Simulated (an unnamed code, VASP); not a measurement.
# One calculation of ZnO2, two programs

File INCAR:

```
SYSTEM = ZnO2
PREC = Accurate
ENCUT = 600
EDIFF = 1E-6
ISMEAR = 0
SIGMA = 0.05
LREAL = .False.
LASPH = .True.
NELM = 120
ALGO = Normal
ISIF = 2
LWAVE = .False.
LCHARG = .False.
GGA = PS
NBANDS = 60
GGA_COMPAT = .False.
```

KPOINTS

```
regular mesh
0
Gamma
  6 6 6
  0 0 0
```

Contents of POSCAR:

```
ZnO2
1.0
    4.8340167909      0.3015594923      0.3015594923
    0.3015594923      4.8340167909      0.3015594923
    0.3015594923      0.3015594923      4.8340167909
Zn O
4 8
Direct
    0.0000000000      0.5000000000      0.5000000000
    0.5000000000      0.5000000000      0.0000000000
    0.5000000000      0.0000000000      0.5000000000
    0.0000000000      0.0000000000      0.0000000000
    0.4125424092      0.0874575908      0.9125424092
    0.0874575908      0.9125424092      0.4125424092
    0.9125424092      0.4125424092      0.0874575908
    0.5874575908      0.5874575908      0.5874575908
    0.4125424092      0.4125424092      0.4125424092
    0.0874575908      0.5874575908      0.9125424092
    0.9125424092      0.0874575908      0.5874575908
    0.5874575908      0.9125424092      0.0874575908
```

Input for the unnamed code:

```yaml
crystal:
  lattice:
    - [4.8340167909, 0.3015594923, 0.3015594923]
    - [0.3015594923, 4.8340167909, 0.3015594923]
    - [0.3015594923, 0.3015594923, 4.8340167909]
  atoms:
    - { symbol: Zn, position: [0.0, 0.5, 0.5] }
    - { symbol: Zn, position: [0.5, 0.5, 0.0] }
    - { symbol: Zn, position: [0.5, 0.0, 0.5] }
    - { symbol: Zn, position: [0.0, 0.0, 0.0] }
    - { symbol: O, position: [0.4125424092, 0.0874575908, 0.9125424092] }
    - { symbol: O, position: [0.0874575908, 0.9125424092, 0.4125424092] }
    - { symbol: O, position: [0.9125424092, 0.4125424092, 0.0874575908] }
    - { symbol: O, position: [0.5874575908, 0.5874575908, 0.5874575908] }
    - { symbol: O, position: [0.4125424092, 0.4125424092, 0.4125424092] }
    - { symbol: O, position: [0.0874575908, 0.5874575908, 0.9125424092] }
    - { symbol: O, position: [0.9125424092, 0.0874575908, 0.5874575908] }
    - { symbol: O, position: [0.5874575908, 0.9125424092, 0.0874575908] }
basis:
  ecutwfc: 520.0
kpoints:
  mp_grid: { grid: [6, 6, 6] }
hamiltonian:
  xc: pbesol
  pseudopotentials: { kind: paw, paw: { folder: soft_1 } }
scf:
  occupations: { method: gaussian, width: 0.05 }
output:
  forces: true
  stress: true
  eigenvalues: true
```

Alike in both runs: task single point; functional PBEsol; k mesh 6 × 6 × 6; occupations gaussian, width 0.05 eV; no spin polarisation.

|  | VASP | unnamed code |
| --- | --- | --- |
| version | VASP 6.6.1 | unnamed code |
| potentials or method | VASP PAW PBE potentials, release 64 (Zn, O), cutoff 600 eV | scalar-relativistic, plane waves, PAW |
| valence electrons in the cell | 96 | 96 |

```tsv
	VASP	unnamed code	unnamed code less VASP
gap on the k mesh at the Fermi level (eV)	none	none	-
pressure (GPa)	8.7	7.6	-1.12
traceless stress, the component that is largest in VASP (GPa)	-11.69	-11.58	+0.110
rms of the force components (eV/Å)	0.855	0.748	-0.1073
```

VASP's potentials were made for PBE, not for PBEsol, and the unnamed code warns of the same on its side. Atom by atom the forces differ by 0.118 eV/Å (rms over components). A gap of «none» marks a metal or a gap that the smearing closes. The functional is the same, so the differences come from potentials, cutoffs and numerics.

Cost of the runs:

|  | unnamed code | VASP |
| --- | --- | --- |
| wall time | 6.6 s | not given |
| run on | 4 threads | 1 core |
| processor | Intel Xeon Platinum 8488C (Sapphire Rapids) | virtual AMD Turin |
| launch command | `dft run input.yaml --threads 4 --pin off --max-ram 8192MiB --backend cpu --events-out ev --progress --plain --runs-dir out` | `mpirun -np 1 vasp_std > vasp.out` |

Each run was timed once on a host shared with other jobs, which can slow it. A run may also have computed things that aren't shown. The unnamed code was a development build. These times show the scale of the cost.
